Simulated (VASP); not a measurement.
Crystal: MnHg3.

```
Mn Hg
1.0
     4.41785    0.00000    0.00000
     0.00000    4.41785    0.00000
     0.00000    0.00000    4.41785
Mn Hg
1 3
Direct
  0.00000 0.00000 0.00000
  0.50000 0.00000 0.50000
  0.00000 0.50000 0.50000
  0.50000 0.50000 0.00000
```

```yaml
Program: VASP 6.6.1
Task: relaxation of cell and atoms
Functional: PBE
Potentials_or_basis: VASP PAW PBE potentials, release 64 (Mn_pv, Hg)
Cutoff: 600 eV
k_mesh: 10 × 10 × 10
Occupations: gaussian, width 0.1 eV
Spin: no spin polarisation
```

At the start: pressure -7.5 GPa; volume 21.56 Å³/atom.

Problem. How do energy, volume and symmetry change on relaxing?

Solution. Over 4 steps the energy falls by 65.2 meV/atom and the volume is 19.12 Å³/atom (-11.3 %); space group Pm-3m (No. 221, to 0.1 Å) before and after.

Step by step:
| step | energy change (eV) | largest force (eV/Å) | pressure (GPa) | volume (Å³) |
| --- | --- | --- | --- | --- |
| 1 | 0.0000 | 0.0000 | -7.48 | 86.22 |
| 2 | -0.2302 | 0.0000 | 3.00 | 74.27 |
| 3 | -0.2607 | 0.0000 | -0.14 | 76.66 |
| 4 | -0.2608 | 0.0000 | 0.08 | 76.48 |

Final structure:
```
Mn Hg
1.0
     4.24474    0.00000    0.00000
     0.00000    4.24474    0.00000
     0.00000    0.00000    4.24474
Mn Hg
1 3
Direct
  0.00000 0.00000 0.00000
  0.50000 0.00000 0.50000
  0.00000 0.50000 0.50000
  0.50000 0.50000 0.00000
```

Caveat: the run has no spin polarisation.

Run time: the PBE cell relaxation behind this (4 atoms in its input) took 4.9 min of wall time on one MPI rank of Intel Xeon Platinum 8488C (Sapphire Rapids). The command was `mpirun -np 1 vasp_std > vasp.out`. The host was shared with other jobs.
